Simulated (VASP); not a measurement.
# Ti3Cd (Fm-3m) in VASP: relaxation of cell and atoms with LDA

Aim: the relaxation of cell and atoms of Ti3Cd with LDA.

All numbers are computed with VASP 6.6.1; they aren't measurements. Logs are shortened: lines on timing, memory, paths and dates and some standing lists are left out, and cuts for length are marked.

## Step 1: The cell of the first run

The structure is cubic, space group Fm-3m (No. 225). Conventional cell: a = 6.418 Å, b = 6.418 Å, c = 6.418 Å, α = 90.00°, β = 90.00°, γ = 90.00°. Cd (site symmetry m-3m) has 14 Ti at 2.78 to 3.21 Å within 3.7 Å. Within 3.7 Å of Ti (site symmetry m-3m) lie 8 Ti at 2.78 Å and 6 Cd at 3.21 Å. Within 3.7 Å of Ti (site symmetry -43m) lie 4 Cd at 2.78 Å and 10 Ti at 2.78 to 3.21 Å.

## Step 2: Relaxation of cell and atoms, LDA

File INCAR:

```
SYSTEM = Ti3Cd
ALGO = Normal
EDIFF = 1E-7
EDIFFG = -0.03
ENCUT = 500
GGA = CA
GGA_COMPAT = .False.
IBRION = 2
ISIF = 3
ISMEAR = -1
LASPH = .True.
LCHARG = .False.
LREAL = .False.
LWAVE = .False.
NELM = 120
NELMIN = 4
NSW = 80
PREC = Accurate
SIGMA = 0.1
```

File KPOINTS:

```
k-points
0
Gamma
  7 7 7
  0 0 0
```

File POSCAR:

```
Ti3Cd
1.0
    0.0000000000      3.2090069327      3.2090069327
    3.2090069327      0.0000000000      3.2090069327
    3.2090069327      3.2090069327      0.0000000000
Cd Ti
1 3
Direct
    0.0000000000      0.0000000000      0.0000000000
    0.5000000000      0.5000000000      0.5000000000
    0.2500000000      0.2500000000      0.2500000000
    0.7500000000      0.7500000000      0.7500000000
```

Potentials or basis: VASP PAW LDA potentials, release 64 (Cd, Ti_sv).

Started as:

```
> cat potpaw_LDA.64/Cd/POTCAR potpaw_LDA.64/Ti_sv/POTCAR > POTCAR
> mpirun -np 1 vasp_std > vasp.out
```

OUTCAR:

```text
SYSTEM = Ti3Cd
   EDIFF = 1E-7
   EDIFFG = -0.03
   ENCUT = 500
   GGA = CA
   IBRION = 2
   ISIF = 3
   ISMEAR = -1
   LASPH = .True.
   LREAL = .False.
   NELM = 120
   NELMIN = 4
   NSW = 80
   PREC = Accurate

 ion  position               nearest neighbor table
   1  0.000  0.000  0.000-   4 2.78   4 2.78   3 2.78   4 2.78   3 2.78   3 2.78   4 2.78   3 2.78
                             2 3.21   2 3.21   2 3.21   2 3.21   2 3.21   2 3.21
   2  0.500  0.500  0.500-   3 2.78   3 2.78   3 2.78   4 2.78   4 2.78   4 2.78   3 2.78   4 2.78
                             1 3.21   1 3.21   1 3.21   1 3.21   1 3.21   1 3.21
   3  0.250  0.250  0.250-   1 2.78   1 2.78   1 2.78   2 2.78   2 2.78   2 2.78   1 2.78   2 2.78

   4  0.750  0.750  0.750-   2 2.78   2 2.78   1 2.78   2 2.78   1 2.78   1 2.78   2 2.78   1 2.78

  LATTYP: Found a face centered cubic cell.
 ALAT       =     6.4180138654

  Lattice vectors:

 A1 = (   0.0000000000,   3.2090069327,   3.2090069327)
 A2 = (   3.2090069327,   0.0000000000,   3.2090069327)
 A3 = (   3.2090069327,   3.2090069327,   0.0000000000)

Analysis of symmetry for initial positions (statically):
=====================================================================
 Subroutine PRICEL returns:
 Original cell was already a primitive cell.

 Routine SETGRP: Setting up the symmetry group for a
 face centered cubic supercell.

 Subroutine GETGRP returns: Found 48 space group operations
 (whereof 48 operations were pure point group operations)
 out of a pool of 48 trial point group operations.

The static configuration has the point symmetry O_h .

Analysis of symmetry for dynamics (positions and initial velocities):
=====================================================================
 Subroutine PRICEL returns:
 Original cell was already a primitive cell.

 Routine SETGRP: Setting up the symmetry group for a
 face centered cubic supercell.

 Subroutine GETGRP returns: Found 48 space group operations
 (whereof 48 operations were pure point group operations)
 out of a pool of 48 trial point group operations.

The dynamic configuration has the point symmetry O_h .

 Subroutine INISYM returns: Found 48 space group operations
 (whereof 48 operations are pure point group operations),
 and found     1 'primitive' translations

----------------------------------------------------------------------------------------

                                     Primitive cell

  volume of cell :      66.0909

  direct lattice vectors                    reciprocal lattice vectors
     0.000000000  3.209006933  3.209006933    -0.155811443  0.155811443  0.155811443
     3.209006933  0.000000000  3.209006933     0.155811443 -0.155811443  0.155811443
     3.209006933  3.209006933  0.000000000     0.155811443  0.155811443 -0.155811443

  length of vectors
     4.538221126  4.538221126  4.538221126     0.269873335  0.269873335  0.269873335

  position of ions in fractional coordinates (direct lattice)
     0.000000000  0.000000000  0.000000000
     0.500000000  0.500000000  0.500000000
     0.250000000  0.250000000  0.250000000
     0.750000000  0.750000000  0.750000000

  ion indices of the primitive-cell ions
   primitive index   ion index
                 1           1
                 2           2
                 3           3
                 4           4

----------------------------------------------------------------------------------------

 KPOINTS: k-points

Automatic generation of k-mesh.
 Grid dimensions read from file:
 generate k-points for:    7    7    7

 Generating k-lattice:

  Cartesian coordinates                     Fractional coordinates (reciprocal lattice)
    -0.022258778  0.022258778  0.022258778     0.142857143  0.000000000  0.000000000
     0.022258778 -0.022258778  0.022258778     0.000000000  0.142857143  0.000000000
     0.022258778  0.022258778 -0.022258778     0.000000000  0.000000000  0.142857143

  Length of vectors
     0.038553334  0.038553334  0.038553334

  Shift w.r.t. Gamma in fractional coordinates (k-lattice)
     0.000000000  0.000000000  0.000000000

 Subroutine IBZKPT returns following result:
 ===========================================

 Found     20 irreducible k-points:

 Following reciprocal coordinates:
            Coordinates               Weight
  0.000000  0.000000  0.000000      1.000000
  0.142857  0.000000  0.000000      8.000000
  0.285714  0.000000  0.000000      8.000000
  0.428571  0.000000  0.000000      8.000000
  0.142857  0.142857  0.000000      6.000000
  0.285714  0.142857  0.000000     24.000000
[... 12 lines left out ...]
 -0.428571  0.428571  0.142857     24.000000
 -0.285714  0.428571  0.142857     24.000000
   k-points           NKPTS =     20   k-points in BZ     NKDIM =     20   number of bands    NBANDS=     28
   number of dos      NEDOS =    301   number of ions     NIONS =      4
   total plane-waves  NPLWV =  46656
   dimension x,y,z NGX =    36 NGY =   36 NGZ =   36
   dimension x,y,z NGXF=    72 NGYF=   72 NGZF=   72
   ions per type =               1   3
   NGX,Y,Z   is equivalent  to a cutoff of  13.19, 13.19, 13.19 a.u.
   NGXF,Y,Z  is equivalent  to a cutoff of  26.38, 26.38, 26.38 a.u.
 SYSTEM =  Ti3Cd
   PREC   = accura    normal or accurate (medium, high low for compatibility)
   ISTART =      0    job   : 0-new  1-cont  2-samecut
   ICHARG =      2    charge: 1-file 2-atom 10-const
   ISPIN  =      1    spin polarized calculation?
   LNONCOLLINEAR =      F non collinear calculations
   LSORBIT =      F    spin-orbit coupling
   LASPH  =      T    aspherical Exc in radial PAW
   ENCUT  =  500.0 eV  36.75 Ry    6.06 a.u.   8.27  8.27  8.27*2*pi/ulx,y,z
   NELM   =    120;   NELMIN=  4; NELMDL= -5     # of ELM steps
   EDIFF  = 0.1E-06   stopping-criterion for ELM
   LREAL  =      F    real-space projection
   EDIFFG = -.3E-01   stopping-criterion for IOM
   NSW    =     80    number of steps for IOM
   IBRION =      2    ionic relax: 0-MD 1-quasi-New 2-CG
   NFREE  =      1    steps in history (QN), initial steepest desc. (CG)
   ISIF   =      3    stress and relaxation
   ISYM   =      2    0-nonsym 1-usesym 2-fastsym
   POTIM  = 0.5000    time-step for ionic-motion
   TEBEG  =    0.0;   TEEND  =   0.0 temperature during run
   PSTRESS=    0.0 pullay stress
   NELECT =      48.0000    total number of electrons
   NUPDOWN=      -1.0000    fix difference up-down
   EMIN   =  10.00;   EMAX   =-10.00  energy-range for DOS
   EFERMI =   0.00;   METHOD = LEGACY
   ISMEAR =    -1;   SIGMA  =   0.10  broadening in eV -4-tet -1-fermi 0-gaus
   EFERMI_NEDOS =   21; number of points for ismear=-14 and -15
   IALGO  =     38    algorithm
   IMIX   =      4    mixing-type and parameters
     AMIX     =   0.40;   BMIX     =  1.00
     AMIX_MAG =   1.60;   BMIX_MAG =  1.00
  volume/ion in A,a.u.               =      16.52       111.50
  Fermi-wavevector in a.u.,A,eV,Ry     =   1.471549  2.780824 29.462805  2.165455
  Thomas-Fermi vector in A             =   2.586671
   LORBIT       =      0    0 simple, 1 ext, 2 COOP (PROOUT), +10 PAW based schemes
   GGA     = CA    functional components
   LHFCALC =     F    Hartree Fock is set to
   AEXX    =    0.0000 exact exchange contribution
   IVDW    =     0    specifies the selected vdW correction
   LEPSILON=     F    determine dielectric tensor
   LRPA    =     F    only Hartree local field effects (RPA)
 conjugate gradient relaxation of ions
 non-spin polarized calculation
  energy-cutoff  :      500.00
  volume of cell :       66.09
 maximum number of plane-waves:      1693
 NGX is ok and might be reduce to    36

 number of electron      48.0000008 magnetization

 Free energy of the ion-electron system (eV)
  ---------------------------------------------------
  ext. energy  EPLUGINS =         0.00000000
  ---------------------------------------------------
  free energy    TOTEN  =       -26.86764980 eV

  energy without entropy =      -26.64498529  energy(sigma->0) =      -26.75631754

 E-fermi :   7.3884     XC(G=0): -12.2329

 val. band max:        7.3808024179   @ k =  -0.4286   0.4286   0.1429
 cond. band min:       7.4131865779   @ k =  -0.4286   0.4286   0.0000
 fundamental gap:      0.0323841600
 Fermi energy:         7.3883601209

 k-point     1 :       0.0000    0.0000    0.0000
  band No.  band energies     occupation
      1     -48.5199      2.00000
      2     -48.4513      2.00000
      3     -48.1230      2.00000
      4     -25.2024      2.00000
      5     -25.2024      2.00000
      6     -25.2024      2.00000
[... 20 lines left out ...]
     27      10.1560      0.00000
     28      10.1560      0.00000

 k-point     2 :       0.1429    0.0000    0.0000
  band No.  band energies     occupation
      1     -48.5143      2.00000
      2     -48.4534      2.00000
      3     -48.1268      2.00000
      4     -25.2482      2.00000
      5     -25.2269      2.00000
      6     -25.2269      2.00000
[... 20 lines left out ...]
     27       9.5653      0.00000
     28       9.8269      0.00000

 k-point     3 :       0.2857    0.0000    0.0000
  band No.  band energies     occupation
      1     -48.5001      2.00000
      2     -48.4591      2.00000
      3     -48.1354      2.00000
      4     -25.2624      2.00000
      5     -25.2544      2.00000
      6     -25.2544      2.00000
[... 20 lines left out ...]
     27       8.8573      0.00000
     28       9.2653      0.00000

 k-point     4 :       0.4286    0.0000    0.0000
  band No.  band energies     occupation
      1     -48.4840      2.00000
      2     -48.4681      2.00000
      3     -48.1428      2.00000
      4     -25.2706      2.00000
      5     -25.2706      2.00000
      6     -25.2428      2.00000
[... 454 lines left out ...]
     27       8.3572      0.00012
     28       8.5335      0.00002

 k-point    19 :      -0.4286    0.4286    0.1429
  band No.  band energies     occupation
      1     -48.4777      2.00000
      2     -48.4666      2.00000
      3     -48.1507      2.00000
      4     -25.3668      2.00000
      5     -25.3185      2.00000
      6     -25.2293      2.00000
[... 20 lines left out ...]
     27       8.4394      0.00005
     28       8.4568      0.00005

 k-point    20 :      -0.2857    0.4286    0.1429
  band No.  band energies     occupation
      1     -48.4723      2.00000
      2     -48.4713      2.00000
      3     -48.1514      2.00000
      4     -25.3677      2.00000
      5     -25.2801      2.00000
      6     -25.2138      2.00000
[... 20 lines left out ...]
     27       8.3478      0.00014
     28       8.4771      0.00004

------------------------ aborting loop because EDIFF is reached ----------------------------------------

  FORCE on cell =-STRESS in cart. coord.  units (eV):
  Direction    XX          YY          ZZ          XY          YZ          ZX
  --------------------------------------------------------------------------------------
  -------------------------------------------------------------------------------------
  Total        0.1132728      0.1132728      0.1132728     -0.0000000     -0.0000000      0.0000000
  in kB        2.7459604      2.7459604      2.7459604     -0.0000000     -0.0000000      0.0000000
  external PRESSURE =       2.7459604 kB  Pullay stress =       0.0000000 kB

 VOLUME and BASIS-vectors are now :
 -----------------------------------------------------------------------------
  energy-cutoff  :      500.00
  volume of cell :       66.09
      direct lattice vectors                 reciprocal lattice vectors
     0.000000000  3.209006933  3.209006933    -0.155811443  0.155811443  0.155811443
     3.209006933  0.000000000  3.209006933     0.155811443 -0.155811443  0.155811443
     3.209006933  3.209006933  0.000000000     0.155811443  0.155811443 -0.155811443

 POSITION                                       TOTAL-FORCE (eV/Angst)
 -----------------------------------------------------------------------------------
      0.00000      0.00000      0.00000         0.000000      0.000000      0.000000
      3.20901      3.20901      3.20901         0.000000      0.000000      0.000000
      1.60450      1.60450      1.60450         0.000000      0.000000     -0.000000
      4.81351      4.81351      4.81351        -0.000000     -0.000000     -0.000000
 -----------------------------------------------------------------------------------
    total drift:                                0.000000      0.000000      0.000000

  FREE ENERGIE OF THE ION-ELECTRON SYSTEM (eV)
  ---------------------------------------------------
  free  energy   TOTEN  =       -26.8676497977 eV

  energy  without entropy=      -26.6449852899  energy(sigma->0) =      -26.75631754

 reached required accuracy - stopping structural energy minimisation
```

Wall time 55 s (1 thread of Intel Xeon 8481C, shared host); peak memory 0.18 GiB.

What came out:

```yaml
Free_energy: -26.8676 eV
Pressure_after_relaxing: 0.3 GPa
Band_gap_on_the_k_mesh: zero (bands 24 and 25 overlap by 0.25 eV)
```

Final structure:
```xyz
4
Lattice="0.0000 3.2090 3.2090 3.2090 0.0000 3.2090 3.2090 3.2090 0.0000" Properties=species:S:1:pos:R:3 pbc="T T T"
Cd    0.0000    0.0000    0.0000
Ti    3.2090    3.2090    3.2090
Ti    1.6045    1.6045    1.6045
Ti    4.8135    4.8135    4.8135
```

Caveat: the relaxation stopped at its first step, so nothing moved.

The gap in the log of VASP goes by the Fermi energy; the results here count the filled bands.